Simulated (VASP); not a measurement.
A run of VASP 6.6.1:

Contents of INCAR:

```
  PREC = Accurate
  ENCUT = 400
  EDIFF = 1E-6
  ISMEAR = 0
  SIGMA = 0.1
  LREAL = False
  LASPH = True
  NELM = 120
  ALGO = Normal
  ISIF = 2
  LWAVE = False
  LCHARG = True
  LDIPOL = True
  IDIPOL = 3
  DIPOL = 0.5 0.5 0.500
  GGA = PE
  IVDW = 12
  LELF = True
  LVHAR = True
  LVACPOTAV = True
  NBANDS = 20
  GGA_COMPAT = False
  NELMDL = -8
```

File KPOINTS:

```
regular mesh
0
Gamma
  15 15 1
```

Contents of POSCAR:

```
MoSe2
1.0
    3.3960000000      0.0000000000      0.0000000000
   -1.6980000000      2.9410222713      0.0000000000
    0.0000000000      0.0000000000     32.0000000000
Mo Se
1 2
Direct
    0.0000000000      0.0000000000      0.5000000000
    0.3333333333      0.6666666667      0.5554218750
    0.6666666667      0.3333333333      0.4445781250
```

Potentials or basis: VASP PAW PBE potentials, release 64 (Mo_sv, Se).

Run with:

```console
$ cat potpaw_PBE.64/Mo_sv/POTCAR potpaw_PBE.64/Se/POTCAR > POTCAR
$ mpirun -np 1 vasp_std > vasp.out
```

Hardware: 1 thread of Intel(R) Xeon(R) Processor (Emerald Rapids) (shared host).

**Question.** Estimate the wall time of this run.

**Answer.** It took 4.5 min on 1 thread of Intel(R) Xeon(R) Processor (Emerald Rapids) (shared host), peak memory 0.4 GiB. Counts: scf iterations 25, k points 27.
